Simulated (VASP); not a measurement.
# Cr3N (Im-3m) in VASP: notebook, part 2 of 2

VASP 6.6.1. Earlier steps stand in the parts before.

### 3 Single point, PBE, collinear spin, ferromagnetic start

This run uses another cell than the first one, of 11.53 Å³/atom.

INCAR

```
SYSTEM = Cr3N
PREC = Accurate ; ENCUT = 520
EDIFF = 1E-7 ; ISMEAR = 0
SIGMA = 0.1 ; LREAL = .FALSE.
LASPH = .TRUE. ; NELM = 150
ALGO = Normal ; ISIF = 2
LWAVE = .FALSE. ; LCHARG = .FALSE.
ISPIN = 2 ; MAGMOM = 3 3 3 0
LORBIT = 11 ; LMAXMIX = 4
GGA = PE ; NBANDS = 32
```

KPOINTS

```
Automatic mesh
0
G
  6 6 6
  0 0 0
```

POSCAR

```
Cr3N
1.0
   -2.2588236000      2.2588236000      2.2588236000
    2.2588236000     -2.2588236000      2.2588236000
    2.2588236000      2.2588236000     -2.2588236000
Cr N
3 1
Direct
    0.0000000000      0.5000000000      0.5000000000
    0.5000000000      0.0000000000      0.5000000000
    0.5000000000      0.5000000000      0.0000000000
    0.0000000000      0.0000000000      0.0000000000
```

Potentials or basis: VASP PAW PBE potentials, release 64 (Cr_pv, N).

Command:

```
> cat potpaw_PBE.64/Cr_pv/POTCAR potpaw_PBE.64/N/POTCAR > POTCAR
> mpirun -np 1 vasp_std > vasp.out
```

Run time: 44 s. Hardware: 1 thread of Intel Xeon 6975P-C (Granite Rapids), shared host; peak memory 0.2 GiB.

The run converged. Its results:

```yaml
Free_energy: -32.9615 eV
Pressure: -13.7 GPa
Net_moment: 0.00 μB per cell
Valence_electrons_inside_the_program's_atomic_spheres: Cr 11.04; N 3.54
```

Levels at points of the mesh, in eV from the Fermi level:
Spin up:
| k point | band 17 | band 18 | band 19 | band 20 | band 21 | band 22 |
| --- | --- | --- | --- | --- | --- | --- |
| (0.00, 0.00, 0.00) | -2.50 | -2.50 | -2.50 | 1.04 | 1.04 | 1.04 |
| (0.50, 0.00, 0.00) | -1.39 | -0.77 | -0.74 | -0.44 | -0.21 | -0.08 |
| (0.50, 0.50, 0.50) | -2.37 | -2.37 | -2.37 | 0.57 | 0.57 | 0.57 |
Spin down:
| k point | band 17 | band 18 | band 19 | band 20 | band 21 | band 22 |
| --- | --- | --- | --- | --- | --- | --- |
| (0.00, 0.00, 0.00) | -2.50 | -2.50 | -2.50 | 1.05 | 1.05 | 1.05 |
| (0.50, 0.00, 0.00) | -1.39 | -0.77 | -0.74 | -0.44 | -0.21 | -0.08 |
| (0.50, 0.50, 0.50) | -2.37 | -2.37 | -2.37 | 0.57 | 0.57 | 0.57 |

Caveat: the cell stands under tension.

### 4 Single point, PBE

This run uses another cell than the first one, of 10.67 Å³/atom.

INCAR

```
PREC     = Accurate       # precision mode
ENCUT    = 520            # plane-wave cutoff, eV
EDIFF    = 1E-6           # SCF threshold, eV
ISMEAR   = 0              # smearing method
SIGMA    = 0.1            # smearing width, eV
LREAL    = False          # projectors in reciprocal space
LASPH    = True           # aspherical terms in the spheres
NELM     = 60             # most SCF steps
ALGO     = Normal         # electronic algorithm
ISIF     = 2              # what is computed and relaxed
LWAVE    = False          # write WAVECAR
LCHARG   = False          # write CHGCAR
GGA      = PE             # functional
NBANDS   = 28             # bands
```

KPOINTS

```
regular mesh
0
Gamma
  14 14 14
```

POSCAR

```
Cr3N
1.0
   -2.2013562018      2.2013562018      2.2013562018
    2.2013562018     -2.2013562018      2.2013562018
    2.2013562018      2.2013562018     -2.2013562018
Cr N
3 1
Direct
    0.0000000000      0.5000000000      0.5000000000
    0.5000000000      0.0000000000      0.5000000000
    0.5000000000      0.5000000000      0.0000000000
    0.0000000000      0.0000000000      0.0000000000
```

Command:

```
> cat potpaw_PBE.64/Cr_pv/POTCAR potpaw_PBE.64/N/POTCAR > POTCAR
> mpirun -np 1 vasp_std > vasp.out
```

It took 47 s on 1 thread of Intel Xeon 6975P-C (Granite Rapids), shared host; peak memory 0.23 GiB.

Results (log left out):

```yaml
Free_energy: -33.1327 eV
Pressure: 0.2 GPa
Band_gap_on_the_k_mesh: zero (an odd number of electrons rules out a gap without spin polarisation)
```

Levels at points of the mesh, in eV from the Fermi level:
```csv
k point,band 16,band 17,band 18,band 19,band 20,band 21,band 22,band 23,band 24,band 25
"(0.00, 0.00, 0.00)",-3.27,-2.68,-2.68,-2.68,1.15,1.15,1.15,1.55,1.55,2.06
"(0.50, 0.00, 0.00)",-1.69,-1.45,-0.83,-0.77,-0.47,-0.26,-0.13,-0.06,0.82,1.31
"(0.50, 0.50, 0.50)",-3.04,-2.69,-2.69,-2.69,0.62,0.62,0.62,1.68,1.68,2.07
```

Caveat: the run has no spin polarisation.

### 5 Relaxation of cell and atoms, PBE, collinear spin, ferromagnetic start

This run uses another cell than the first one, of 11.53 Å³/atom.

INCAR

```
PREC     = Accurate       # precision mode
ENCUT    = 600            # plane-wave cutoff, eV
EDIFF    = 1E-6           # SCF threshold, eV
ISMEAR   = 0              # smearing method
SIGMA    = 0.1            # smearing width, eV
LREAL    = F              # projectors in reciprocal space
LASPH    = T              # aspherical terms in the spheres
NELM     = 150            # most SCF steps
ALGO     = Normal         # electronic algorithm
ISIF     = 3              # what is computed and relaxed
LWAVE    = F              # write WAVECAR
LCHARG   = F              # write CHGCAR
ISPIN    = 2              # spin polarisation
MAGMOM   = 3 3 3 0        # initial moments
LORBIT   = 11             # projections on sites
LMAXMIX  = 4              # l up to which the mixer works
GGA      = PE             # functional
IBRION   = 2              # ionic algorithm
NSW      = 90             # ionic steps
EDIFFG   = -0.04          # ionic threshold
```

KPOINTS

```
Automatic mesh
0
Gamma
  6 6 6
```

POSCAR

```
Cr3N
1.0
   -2.2588236000      2.2588236000      2.2588236000
    2.2588236000     -2.2588236000      2.2588236000
    2.2588236000      2.2588236000     -2.2588236000
Cr N
3 1
Direct
    0.0000000000      0.5000000000      0.5000000000
    0.5000000000      0.0000000000      0.5000000000
    0.5000000000      0.5000000000      0.0000000000
    0.0000000000      0.0000000000      0.0000000000
```

Command:

```
> cat potpaw_PBE.64/Cr_pv/POTCAR potpaw_PBE.64/N/POTCAR > POTCAR
> mpirun -np 1 vasp_std > vasp.out
```

Run time: 69 s. Hardware: 1 thread of Intel Xeon 6975P-C (Granite Rapids), shared host; peak memory 0.22 GiB.

It converged, with:

| Property | Result |
| --- | --- |
| Free energy | -33.1111 eV |
| Relaxed volume | 10.73 Å³/atom |
| Relaxed cell | a = 3.820 Å, b = 3.820 Å, c = 3.820 Å, α = 109.47°, β = 109.47°, γ = 109.47° |
| Space group after relaxing (to 0.1 Å) | Im-3m (No. 229) |
| Energy gained by relaxing | 37.1 meV/atom |
| Ionic steps | 3 |
| Pressure after relaxing | -0.3 GPa |
| Net moment | 0.00 μB per cell |
| Valence electrons inside the program's atomic spheres | Cr 11.18; N 3.56 |

The path:
| step | energy change (eV) | largest force (eV/Å) | pressure (GPa) | volume (Å³) |
| --- | --- | --- | --- | --- |
| 1 | 0.0000 | 0.0000 | -13.76 | 46.10 |
| 2 | 0.0226 | 0.0000 | 19.10 | 39.81 |
| 3 | -0.1483 | 0.0000 | -0.28 | 42.90 |

Final structure:
```
CELL_PARAMETERS angstrom
-2.20537 2.20537 2.20537
2.20537 -2.20537 2.20537
2.20537 2.20537 -2.20537
ATOMIC_POSITIONS crystal
Cr 0.00000 0.50000 0.50000
Cr 0.50000 0.00000 0.50000
Cr 0.50000 0.50000 0.00000
N 0.00000 0.00000 0.00000
```

Levels at points of the mesh, in eV from the Fermi level:
Spin up:
```csv
k point,band 16,band 17,band 18,band 19,band 20,band 21,band 22,band 23
"(0.00, 0.00, 0.00)",-3.22,-2.71,-2.71,-2.71,1.15,1.15,1.15,1.55
"(0.50, 0.00, 0.00)",-1.66,-1.44,-0.82,-0.75,-0.44,-0.27,-0.11,-0.05
"(0.50, 0.50, 0.50)",-2.99,-2.65,-2.65,-2.65,0.63,0.63,0.63,1.67
```
Spin down:
```
           k point  band 17  band 18  band 19  band 20  band 21  band 22
(0.00, 0.00, 0.00)    -2.71    -2.71    -2.71     1.16     1.16     1.16
(0.50, 0.00, 0.00)    -1.44    -0.82    -0.75    -0.44    -0.27    -0.11
(0.50, 0.50, 0.50)    -2.65    -2.65    -2.65     0.63     0.63     0.63
```

With open d or f shells a metallic result of PBE can be an artefact of self-interaction; +U or a hybrid may open a gap.

### 6 Relaxation of cell and atoms, PBE

INCAR

```
PREC = Accurate
ENCUT = 600
EDIFF = 1E-6
ISMEAR = 0
SIGMA = 0.1
LREAL = False
LASPH = True
NELM = 80
ALGO = Normal
ISIF = 3
LWAVE = False
LCHARG = False
GGA = PE
IBRION = 2
NSW = 100
EDIFFG = -0.01
```

KPOINTS

```
regular mesh
0
Gamma
  14 14 14
```

POSCAR

```
Cr3N
1.0
   -2.2048595739      2.2048595739      2.2048595739
    2.2048595739     -2.2048595739      2.2048595739
    2.2048595739      2.2048595739     -2.2048595739
Cr N
3 1
Direct
    0.0000000000      0.5000000000      0.5000000000
    0.5000000000      0.0000000000      0.5000000000
    0.5000000000      0.5000000000      0.0000000000
    0.0000000000      0.0000000000      0.0000000000
```

Potentials or basis: VASP PAW PBE potentials, release 64 (Cr_pv, N).

Command:

```
> cat potpaw_PBE.64/Cr_pv/POTCAR potpaw_PBE.64/N/POTCAR > POTCAR
> mpirun -np 1 vasp_std > vasp.out
```

Run time: 97 s. Hardware: 1 thread of Intel Xeon 6975P-C (Granite Rapids), shared host; peak memory 0.26 GiB.

It converged, with:

```yaml
Free_energy: -33.1343 eV
Relaxed_volume: 10.67 Å³/atom
Relaxed_cell: a = 3.814 Å, b = 3.814 Å, c = 3.814 Å, α = 109.47°, β = 109.47°, γ = 109.47°
Space_group_after_relaxing_to_0.1_Å: Im-3m (No. 229)
Energy_gained_by_relaxing: 0.1 meV/atom
Ionic_steps: 3
Pressure_after_relaxing: 0.0 GPa
Band_gap_on_the_k_mesh: zero (an odd number of electrons rules out a gap without spin polarisation)
```

The path:
```
step  energy change (eV)  largest force (eV/Å)  pressure (GPa)  volume (Å³)
   1              0.0000                0.0000           -0.91        42.87
   2              0.0001                0.0000            1.02        42.50
   3             -0.0005                0.0000            0.02        42.69
```

Final structure:
```cif
data_structure
_symmetry_space_group_name_H-M 'P 1'
_symmetry_Int_Tables_number 1
_cell_length_a 3.8135
_cell_length_b 3.8135
_cell_length_c 3.8135
_cell_angle_alpha 109.471
_cell_angle_beta 109.471
_cell_angle_gamma 109.471
_cell_volume 42.69
loop_
_atom_site_label
_atom_site_type_symbol
_atom_site_fract_x
_atom_site_fract_y
_atom_site_fract_z
_atom_site_occupancy
Cr1 Cr 0.00000 0.50000 0.50000 1
Cr2 Cr 0.50000 0.00000 0.50000 1
Cr3 Cr 0.50000 0.50000 0.00000 1
N1 N 0.00000 0.00000 0.00000 1
```

Levels at points of the mesh, in eV from the Fermi level:
```
           k point  band 17  band 18  band 19  band 20  band 21  band 22  band 23  band 24
(0.00, 0.00, 0.00)    -2.68    -2.68    -2.68     1.15     1.15     1.15     1.55     1.55
(0.50, 0.00, 0.00)    -1.45    -0.83    -0.77    -0.47    -0.26    -0.13    -0.06     0.82
(0.50, 0.50, 0.50)    -2.69    -2.69    -2.69     0.61     0.61     0.61     1.68     1.68
```

Caveat: the run has no spin polarisation.
